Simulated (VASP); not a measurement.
PtSe2: single point with PBE+D3(BJ)

The system is PtSe2, a slab with vacuum.

```
Se Pt
1.0
     3.70692    0.00000    0.00000
    -1.85346    3.21029    0.00000
     0.00000    0.00000   23.72000
Se Pt
2 1
Cartesian
  0.0000 0.0000 13.4417
  0.0000 2.1402 16.0845
  1.8535 1.0701 14.7598
```

| Property | Result |
| --- | --- |
| Program | VASP 6.6.1 |
| Task | single point |
| Functional | PBE |
| Dispersion | D3(BJ) |
| Potentials or basis | VASP PAW PBE potentials, release 64 (Se, Pt) |
| Cutoff | 400 eV |
| k mesh | 12 × 12 × 1 |
| Occupations | gaussian, width 0.04 eV |
| Spin | no spin polarisation |

| Property | Result |
| --- | --- |
| Largest force | 0.064 eV/Å |
| Band gap on the k mesh | 1.38 eV (least direct gap 1.66 eV) |
| Dispersion energy per atom | -0.299 eV |

Forces on the atoms (eV/Å):
```
Se   0.000  0.000 -0.064
Se   0.000  0.000  0.011
Pt   0.000  0.000  0.054
```

Levels at points of the mesh, in eV from the valence-band top:
| k point | band 8 | band 9 | band 10 | band 11 | band 12 | band 13 | band 14 | band 15 |
| --- | --- | --- | --- | --- | --- | --- | --- | --- |
| (0.00, 0.00, 0.00) | -1.30 | -0.67 | 0.00 | 0.00 | 2.97 | 2.97 | 4.51 | 5.21 |
| (0.50, 0.00, 0.00) | -2.32 | -1.97 | -1.81 | -1.47 | 2.41 | 2.70 | 4.67 | 6.16 |

It took 110 s on 1 thread of Intel(R) Xeon(R) Processor (Emerald Rapids), on a shared host, peak memory 0.3 GiB.

Caveat: spin-orbit coupling is left out, which moves the levels of the heavy elements.
